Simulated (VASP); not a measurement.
LiCuAuO2, 5 atoms in the cell. The structure is trigonal, space group R3m (No. 160). The conventional cell has a = 3.274 Å, b = 3.274 Å, c = 19.256 Å, α = 90.00°, β = 90.00°, γ = 120.00°. Au (site symmetry 3m) has 2 O at 2.07 to 2.10 Å and 3 Li at 2.68 Å within 2.7 Å. Within 2.7 Å of Cu (site symmetry 3m) lie 6 O at 2.01 to 2.46 Å and 3 Li at 2.59 Å. O (site symmetry 3m) has 3 Li at 1.90 Å and 1 Au at 2.10 Å and 3 Cu at 2.46 Å within 2.5 Å. Within 2.7 Å of O (site symmetry 3m) lie 3 Cu at 2.01 Å and 1 Au at 2.07 Å and 1 Li at 2.44 Å. Within 2.7 Å of Li (site symmetry 3m) lie 4 O at 1.90 to 2.44 Å and 3 Cu at 2.59 Å and 3 Au at 2.68 Å. 

```yaml
Program: VASP 6.6.1
Task: single point
Functional: PBE
Potentials_or_basis: VASP PAW PBE potentials, release 64 (Au, Cu, O, Li_sv)
Cutoff: 520 eV
k_mesh: 8 × 8 × 8
Occupations: gaussian, width 0.05 eV
Spin: no spin polarisation
Dipole_correction: no
Further_INCAR_settings: ALGO = Normal; EDIFF = 1e-06; NBANDS = 26
```

Potentials or basis: VASP PAW PBE potentials, release 64 (Au, Cu, O, Li_sv).

Command:

```bash
$ cat potpaw_PBE.64/Au/POTCAR potpaw_PBE.64/Cu/POTCAR potpaw_PBE.64/O/POTCAR potpaw_PBE.64/Li_sv/POTCAR > POTCAR
$ mpirun -np 1 vasp_std > vasp.out
```

Hardware: 1 thread of Intel(R) Xeon(R) 6975P-C (Granite Rapids), with other jobs on the host.

Question: Estimate the wall time of this run.

Answer: It took 4.4 min on 1 thread of Intel(R) Xeon(R) 6975P-C (Granite Rapids), on a shared host, peak memory 0.41 GiB. Counts: scf iterations 19, k points 65.
